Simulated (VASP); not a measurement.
# IrAu (R-3m) in VASP: relaxation of cell and atoms with PBE

Aim: the relaxation of cell and atoms of IrAu with PBE.

Program: VASP 6.6.1. These are calculated values, not measurements. Logs are shortened: lines on timing, memory, paths and dates and some standing lists are left out, and cuts for length are marked.

## (1) The cell of the first run

The structure is trigonal, space group R-3m (No. 166). The conventional cell has a = 2.887 Å, b = 2.887 Å, c = 13.492 Å, α = 90.00°, β = 90.00°, γ = 120.00°. Within 3.7 Å of Ir (site symmetry -3m) lie 6 Au at 2.80 Å and 6 Ir at 2.89 Å. Au (site symmetry -3m) has 6 Ir at 2.80 Å and 6 Au at 2.89 Å within 3.7 Å.

The cell was generated, and may not be a known phase.

## (2) Relaxation of cell and atoms, PBE

Input file INCAR:

```
SYSTEM = IrAu
ALGO = Fast ; EDIFF = 1E-6
EDIFFG = -0.01 ; ENCUT = 600
GGA = PE ; IBRION = 2
ISIF = 3 ; ISMEAR = 0
LASPH = .True. ; LCHARG = .False.
LREAL = .False. ; LWAVE = .False.
NELM = 80 ; NSW = 100
PREC = Accurate ; SIGMA = 0.1
```

Input file KPOINTS:

```
k-points
0
Gamma
  24 24 24
  0 0 0
```

Input file POSCAR:

```
IrAu
1.0
    1.4434848600      0.8333963700      4.4974088500
   -1.4434848600      0.8333963700      4.4974088500
    0.0000000000     -1.6667927400      4.4974088500
Ir Au
1 1
Direct
    0.0000000000      0.0000000000      0.0000000000
    0.5000000000      0.5000000000      0.5000000000
```

Potentials or basis: VASP PAW PBE potentials, release 64 (Ir, Au).

Started as:

```sh
$ cat potpaw_PBE.64/Ir/POTCAR potpaw_PBE.64/Au/POTCAR > POTCAR
$ mpirun -np 1 vasp_std > vasp.out
```

OUTCAR:

```text
SYSTEM = IrAu
   EDIFF = 1E-6
   EDIFFG = -0.01
   ENCUT = 600
   GGA = PE
   IBRION = 2
   ISIF = 3
   ISMEAR = 0
   LASPH = .True.
   LREAL = .False.
   NELM = 80
   NSW = 100
   PREC = Accurate

 ion  position               nearest neighbor table
   1  0.000  0.000  0.000-   2 2.80   2 2.80   2 2.80   2 2.80   2 2.80   2 2.80
   2  0.500  0.500  0.500-   1 2.80   1 2.80   1 2.80   1 2.80   1 2.80   1 2.80

  LATTYP: Found a trigonal (rhomboedric) cell.
 ALAT       =     4.7963407317
 COS(alpha) =     0.8188516408

  Lattice vectors:

 A1 = (   1.4434848600,   0.8333963700,   4.4974088500)
 A2 = (  -1.4434848600,   0.8333963700,   4.4974088500)
 A3 = (   0.0000000000,  -1.6667927400,   4.4974088500)

Analysis of symmetry for initial positions (statically):
=====================================================================
 Subroutine PRICEL returns:
 Original cell was already a primitive cell.

 Routine SETGRP: Setting up the symmetry group for a
 trigonal (rhombohedral) supercell.

 Subroutine GETGRP returns: Found 12 space group operations
 (whereof 12 operations were pure point group operations)
 out of a pool of 12 trial point group operations.

The static configuration has the point symmetry D_3d.

Analysis of symmetry for dynamics (positions and initial velocities):
=====================================================================
 Subroutine PRICEL returns:
 Original cell was already a primitive cell.

 Routine SETGRP: Setting up the symmetry group for a
 trigonal (rhombohedral) supercell.

 Subroutine GETGRP returns: Found 12 space group operations
 (whereof 12 operations were pure point group operations)
 out of a pool of 12 trial point group operations.

The dynamic configuration has the point symmetry D_3d.

 Subroutine INISYM returns: Found 12 space group operations
 (whereof 12 operations are pure point group operations),
 and found     1 'primitive' translations

----------------------------------------------------------------------------------------

                                     Primitive cell

  volume of cell :      32.4622

  direct lattice vectors                    reciprocal lattice vectors
     1.443484860  0.833396370  4.497408850     0.346383959  0.199984872  0.074116751
    -1.443484860  0.833396370  4.497408850    -0.346383959  0.199984872  0.074116751
     0.000000000 -1.666792740  4.497408850     0.000000000 -0.399969745  0.074116751

  length of vectors
     4.796340732  4.796340732  4.796340730     0.406778919  0.406778919  0.406778920

  position of ions in fractional coordinates (direct lattice)
     0.000000000  0.000000000  0.000000000
     0.500000000  0.500000000  0.500000000

  ion indices of the primitive-cell ions
   primitive index   ion index
                 1           1
                 2           2

----------------------------------------------------------------------------------------

 KPOINTS: k-points

Automatic generation of k-mesh.
 Grid dimensions read from file:
 generate k-points for:   24   24   24

 Generating k-lattice:

  Cartesian coordinates                     Fractional coordinates (reciprocal lattice)
     0.014432665  0.008332703  0.003088198     0.041666667  0.000000000 -0.000000000
    -0.014432665  0.008332703  0.003088198     0.000000000  0.041666667 -0.000000000
     0.000000000 -0.016665406  0.003088198    -0.000000000 -0.000000000  0.041666667

  Length of vectors
     0.016949122  0.016949122  0.016949122

  Shift w.r.t. Gamma in fractional coordinates (k-lattice)
     0.000000000  0.000000000  0.000000000

 Subroutine IBZKPT returns following result:
 ===========================================

 Found   1313 irreducible k-points:

 Following reciprocal coordinates:
            Coordinates               Weight
  0.000000  0.000000  0.000000      1.000000
  0.041667 -0.000000 -0.000000      6.000000
  0.083333  0.000000 -0.000000      6.000000
  0.125000 -0.000000 -0.000000      6.000000
  0.166667 -0.000000 -0.000000      6.000000
  0.208333 -0.000000  0.000000      6.000000
[... 16 lines left out ...]
  0.416667  0.041667  0.000000     12.000000
  0.458333  0.041667 -0.000000     12.000000
 [... further k-points ...]
   k-points           NKPTS =   1313   k-points in BZ     NKDIM =   1313   number of bands    NBANDS=     14
   number of dos      NEDOS =    301   number of ions     NIONS =      2
   total plane-waves  NPLWV =  64000
   dimension x,y,z NGX =    40 NGY =   40 NGZ =   40
   dimension x,y,z NGXF=    80 NGYF=   80 NGZF=   80
   ions per type =               1   1
   NGX,Y,Z   is equivalent  to a cutoff of  13.86, 13.86, 13.86 a.u.
   NGXF,Y,Z  is equivalent  to a cutoff of  27.73, 27.73, 27.73 a.u.
 SYSTEM =  IrAu
   PREC   = accura    normal or accurate (medium, high low for compatibility)
   ISTART =      0    job   : 0-new  1-cont  2-samecut
   ICHARG =      2    charge: 1-file 2-atom 10-const
   ISPIN  =      1    spin polarized calculation?
   LNONCOLLINEAR =      F non collinear calculations
   LSORBIT =      F    spin-orbit coupling
   LASPH  =      T    aspherical Exc in radial PAW
   ENCUT  =  600.0 eV  44.10 Ry    6.64 a.u.   9.58  9.58  9.58*2*pi/ulx,y,z
   NELM   =     80;   NELMIN=  2; NELMDL= -5     # of ELM steps
   EDIFF  = 0.1E-05   stopping-criterion for ELM
   LREAL  =      F    real-space projection
   EDIFFG = -.1E-01   stopping-criterion for IOM
   NSW    =    100    number of steps for IOM
   IBRION =      2    ionic relax: 0-MD 1-quasi-New 2-CG
   NFREE  =      1    steps in history (QN), initial steepest desc. (CG)
   ISIF   =      3    stress and relaxation
   ISYM   =      2    0-nonsym 1-usesym 2-fastsym
   POTIM  = 0.5000    time-step for ionic-motion
   TEBEG  =    0.0;   TEEND  =   0.0 temperature during run
   PSTRESS=    0.0 pullay stress
   NELECT =      20.0000    total number of electrons
   NUPDOWN=      -1.0000    fix difference up-down
   EMIN   =  10.00;   EMAX   =-10.00  energy-range for DOS
   EFERMI =   0.00;   METHOD = LEGACY
   ISMEAR =     0;   SIGMA  =   0.10  broadening in eV -4-tet -1-fermi 0-gaus
   EFERMI_NEDOS =   21; number of points for ismear=-14 and -15
   IALGO  =     68    algorithm
   IMIX   =      4    mixing-type and parameters
     AMIX     =   0.40;   BMIX     =  1.00
     AMIX_MAG =   1.60;   BMIX_MAG =  1.00
  volume/ion in A,a.u.               =      16.23       109.53
  Fermi-wavevector in a.u.,A,eV,Ry     =   1.393025  2.632436 26.402371  1.940520
  Thomas-Fermi vector in A             =   2.516711
   LORBIT       =      0    0 simple, 1 ext, 2 COOP (PROOUT), +10 PAW based schemes
   GGA     = PE    functional components
   LHFCALC =     F    Hartree Fock is set to
   AEXX    =    0.0000 exact exchange contribution
   IVDW    =     0    specifies the selected vdW correction
   LEPSILON=     F    determine dielectric tensor
   LRPA    =     F    only Hartree local field effects (RPA)
 conjugate gradient relaxation of ions
 non-spin polarized calculation
 RMM-DIIS sequential band-by-band and
 Gauss-broadening in eV      SIGMA  =   0.10
  energy-cutoff  :      600.00
  volume of cell :       32.46
 maximum number of plane-waves:      1100
   NGX = 19   NGY = 19   NGZ = 19

--------------------------------------- Ionic step        1  -------------------------------------------

 number of electron      20.0000000 magnetization

 Free energy of the ion-electron system (eV)
  ---------------------------------------------------
  ext. energy  EPLUGINS =         0.00000000
  ---------------------------------------------------
  free energy    TOTEN  =       -11.30467801 eV

  energy without entropy =      -11.29366522  energy(sigma->0) =      -11.29917161

------------------------ aborting loop because EDIFF is reached ----------------------------------------

  FORCE on cell =-STRESS in cart. coord.  units (eV):
  Direction    XX          YY          ZZ          XY          YZ          ZX
  --------------------------------------------------------------------------------------
  -------------------------------------------------------------------------------------
  Total       -1.1039367     -1.1039367      0.5699123     -0.0000000      0.0000000      0.0000000
  in kB      -54.4850429    -54.4850426     28.1281475     -0.0000000      0.0000000      0.0000000
  external PRESSURE =     -26.9473127 kB  Pullay stress =       0.0000000 kB
[... 129 lines left out ...]
  energy  without entropy=      -11.3187181686  energy(sigma->0) =      -11.32533553

--------------------------------------- Ionic step        5  -------------------------------------------

 number of electron      20.0000000 magnetization

 Free energy of the ion-electron system (eV)
  ---------------------------------------------------
  ext. energy  EPLUGINS =         0.00000000
  ---------------------------------------------------
  free energy    TOTEN  =       -11.33513120 eV

  energy without entropy =      -11.32249446  energy(sigma->0) =      -11.32881283

 E-fermi :   9.1606     XC(G=0): -13.1746

 val. band max:        9.1597520084   @ k =  -0.2917  -0.3750   0.1250
 cond. band min:       9.1607091423   @ k =   0.3333   0.2917   0.1667
 fundamental gap:      0.0009571338
 Fermi energy:         9.1606245684

 k-point     1 :       0.0000    0.0000    0.0000
  band No.  band energies     occupation
      1      -0.7522      2.00000
      2       1.9580      2.00000
      3       4.4706      2.00000
      4       4.4706      2.00000
      5       5.4016      2.00000
      6       5.4190      2.00000
      7       5.4190      2.00000
      8       7.3637      2.00000
      9       7.3637      2.00000
     10       8.6152      2.00000
     11       9.4465      0.00005
     12       9.4465      0.00005
     13      14.3093      0.00000
     14      23.4065      0.00000
[... 375 lines left out ...]
 k-point    24 :       0.4583    0.0417   -0.0000
  band No.  band energies     occupation
      1       2.4824      2.00000
      2       3.4315      2.00000
      3       3.7286      2.00000
      4       4.5906      2.00000
      5       4.9608      2.00000
      6       5.4588      2.00000
      7       6.2752      2.00000
      8       7.2864      2.00000
      9       8.0936      2.00000
     10       9.6730      0.00000
     11      10.4532      0.00000
     12      13.8167      0.00000
     13      14.3918      0.00000
     14      18.1967      0.00000

 [... further k-points ...]

------------------------ aborting loop because EDIFF is reached ----------------------------------------

  FORCE on cell =-STRESS in cart. coord.  units (eV):
  Direction    XX          YY          ZZ          XY          YZ          ZX
  --------------------------------------------------------------------------------------
  -------------------------------------------------------------------------------------
  Total        0.0095418      0.0095418      0.0059536      0.0000000     -0.0000000     -0.0000000
  in kB        0.4772577      0.4772577      0.2977838      0.0000000     -0.0000000     -0.0000000
  external PRESSURE =       0.4174331 kB  Pullay stress =       0.0000000 kB
[... 17 lines left out ...]
  FREE ENERGIE OF THE ION-ELECTRON SYSTEM (eV)
  ---------------------------------------------------
  free  energy   TOTEN  =       -11.3351311950 eV

  energy  without entropy=      -11.3224944609  energy(sigma->0) =      -11.32881283

 reached required accuracy - stopping structural energy minimisation
```

It took 2.2 h on 1 thread of Oxide Virtual Turin-like, shared host; peak memory 0.99 GiB.

Results:

```
Free energy                           : -11.3351 eV
Relaxed volume                        : 16.02 Å³/atom
Relaxed cell                          : a = 4.901 Å, b = 4.901 Å, c = 4.901 Å, α = 33.56°, β = 33.56°, γ = 33.56°
Space group after relaxing (to 0.1 Å) : R-3m (No. 166)
Energy gained by relaxing             : 15.2 meV/atom
Ionic steps                           : 5
Pressure after relaxing               : 0.0 GPa
Band gap on the k mesh                : zero (bands 10 and 11 overlap by 1.79 eV)
```

Step by step:
| step | energy change (eV) | largest force (eV/Å) | pressure (GPa) | volume (Å³) |
| --- | --- | --- | --- | --- |
| 1 | 0.0000 | 0.0000 | -2.69 | 32.46 |
| 2 | -0.0125 | 0.0000 | 6.78 | 31.18 |
| 3 | -0.0216 | 0.0000 | 2.78 | 31.67 |
| 4 | -0.0273 | 0.0000 | -1.39 | 32.26 |
| 5 | -0.0305 | 0.0000 | 0.04 | 32.03 |

Final structure:
```
CELL_PARAMETERS angstrom
1.41468 0.81676 4.62040
-1.41468 0.81676 4.62040
0.00000 -1.63353 4.62040
ATOMIC_POSITIONS crystal
Ir 0.00000 0.00000 0.00000
Au 0.50000 0.50000 0.50000
```

Levels at points of the mesh, in eV from the Fermi level:
| k point | band 8 | band 9 | band 10 | band 11 | band 12 | band 13 |
| --- | --- | --- | --- | --- | --- | --- |
| (0.00, 0.00, 0.00) | -1.80 | -1.80 | -0.55 | 0.29 | 0.29 | 5.15 |
| (0.50, 0.00, 0.00) | -1.74 | -1.16 | 1.26 | 1.65 | 3.43 | 6.36 |
| (0.50, 0.50, 0.00) | -0.58 | 0.16 | 0.56 | 1.29 | 1.62 | 5.08 |
| (0.50, 0.50, 0.50) | -3.05 | -2.44 | -2.44 | -0.35 | -0.35 | 12.34 |

Caveat: spin-orbit coupling is left out, which moves the levels of the heavy elements.
